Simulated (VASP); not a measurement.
CdH2:

```
Cd H
1.0
     0.00000    2.45046    2.45046
     2.45046    0.00000    2.45046
     2.45046    2.45046    0.00000
Cd H
1 2
Direct
  0.00000 0.00000 0.00000
  0.75000 0.75000 0.75000
  0.25000 0.25000 0.25000
```

This cell differs from its parent crystal: Mg replaced by Cd, lengths x 1.009, strained.

Base run:

- Program: VASP 6.6.1
- Functional: PBEsol
- Potentials or basis: VASP PAW PBE potentials, release 64 (Cd, H)
- Cutoff: 500 eV
- k mesh: 14 × 14 × 14
- Occupations: gaussian, width 0.1 eV
- Spin: no spin polarisation

Its results: band gap on the k mesh zero (bands 7 and 8 overlap by 1.03 eV); pressure 5.8 GPa.

**Question.** The run is repeated on the same cell with these changes: k mesh from 14 × 14 × 14 to 6 × 6 × 6. What comes out?

**Answer.** Band gap on the k mesh zero (bands 7 and 8 overlap by 1.02 eV); pressure 5.2 GPa.

Caveats: some runs use coarse meshes; the PAW data sets were made with another functional, which shifts forces and pressure a little; the cell stands under pressure (at least some runs).

Run times: of two timed runs behind this (PBEsol single point; inputs of 3 atoms), the shorter needed 6.9 s of wall time and the longer 35 s, on one MPI rank of Intel Xeon (Emerald Rapids) or Intel Xeon 8481C. Launch command: `mpirun -np 1 vasp_std > vasp.out`. The hosts were shared, so the times are rough.
